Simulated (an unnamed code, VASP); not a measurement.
## One calculation of Ta4O, two programs

```
Ta O
1.0
     3.23205   -0.01525    0.02886
    -0.01525    3.26076   -0.02398
     0.06564   -0.05454    7.38309
Ta O
4 1
Direct
  0.05579 0.01760 0.49592
  0.50999 0.48448 0.78302
  0.49590 0.51050 0.22474
  0.02720 0.01200 0.99005
  0.48610 0.45127 0.51486
```

Change from the starting cell: kmesh displaced: [6, 6, 4] Gamma-centred.

Alike in both runs: task single point; functional PBEsol; k mesh 6 × 6 × 4; occupations gaussian, width 0.1 eV; no spin polarisation.

```csv
,VASP,unnamed code
version,VASP 6.6.1,unnamed code
potentials or method,"VASP PAW PBE potentials, release 64 (Ta_pv, O)","scalar-relativistic, plane waves, PAW"
plane-wave cutoff (eV),520,420
valence electrons in the cell,50,58
```

The unnamed code gave:

| Item | Value |
| --- | --- |
| gap on the k mesh at the Fermi level (eV) | none |
| pressure (GPa) | -0.3 |
| traceless stress, the component that is largest in VASP (GPa) | 5.85 |
| rms of the force components (eV/Å) | 1.175 |

Q: Which values does VASP return?

A: gap on the k mesh at the Fermi level (eV): none; pressure (GPa): 0.1; traceless stress, the component that is largest in VASP (GPa): 5.98; rms of the force components (eV/Å): 1.201.

VASP's potentials were made for PBE, not for PBEsol. Atom by atom the forces differ by 0.032 eV/Å (rms over components). A gap of «none» marks a metal or a gap that the smearing closes. VASP's potentials hold 50 valence electrons a cell and the unnamed code's 58, so a difference there can come from the potentials and not from the codes.

Spin-orbit coupling is off throughout.

Run times:

|  | VASP | unnamed code |
| --- | --- | --- |
| wall time | not given | 19 s |
| run on | 1 core | 1 thread |
| processor | AMD EPYC 9R45 (Zen 5) | Arm Neoverse V1 |
| launch command | `mpirun -np 1 vasp_std > vasp.out` | `dft run input.yaml --threads 1 --pin off --max-ram 2560MiB --backend cpu --events-out ev --progress --plain --runs-dir out` |

Each run was timed once on a shared host, so it is rough. A run may also have computed things that aren't shown. The unnamed code was a development build.
